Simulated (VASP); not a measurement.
Set up this calculation in VASP 6.6.1, as the native input.

- Task: single point
- Functional: PBE
- Potentials or basis: VASP PAW PBE potentials, release 64 (Ta_pv)
- Cutoff: 400 eV
- k mesh: 15 × 15 × 1
- Occupations: fermi-dirac, width 0.05 eV
- Spin: no spin polarisation
- Dipole correction: yes
- Further INCAR settings: ALGO = Normal; EDIFF = 1e-06; NBANDS = 12; NELMDL = -8

The structure of Ta lies in POSCAR:

```
Ta
1.0
    2.7404277307      0.0000000000      0.0000000000
   -1.3702138653      2.3732800320      0.0000000000
    0.0000000000      0.0000000000     16.0000000000
Ta
1
Direct
    0.0000000000      0.0000000000      0.5000000000
```

The input as run:

INCAR

```
SYSTEM = Ta
PREC = Accurate
ENCUT = 400
EDIFF = 1E-6
ISMEAR = -1
SIGMA = 0.05
LREAL = .FALSE.
LASPH = .TRUE.
NELM = 120
ALGO = Normal
ISIF = 2
LWAVE = .FALSE.
LCHARG = .FALSE.
LDIPOL = .TRUE.
IDIPOL = 3
DIPOL = 0.5 0.5 0.500
GGA = PE
NBANDS = 12
GGA_COMPAT = .FALSE.
NELMDL = -8
```

KPOINTS

```
regular mesh
0
G
  15 15 1
  0 0 0
```

Potentials or basis: VASP PAW PBE potentials, release 64 (Ta_pv).

Run with:

```console
$ cat potpaw_PBE.64/Ta_pv/POTCAR > POTCAR
$ mpirun -np 1 vasp_std > vasp.out
```

Results of the run:

The band gap on the k mesh is zero (an odd number of electrons rules out a gap without spin polarisation).

Caveat: spin-orbit coupling is left out, which moves the levels of the heavy elements.

It took 30 s on 1 thread of Intel Xeon 8481C, on a shared host, peak memory 0.18 GiB.
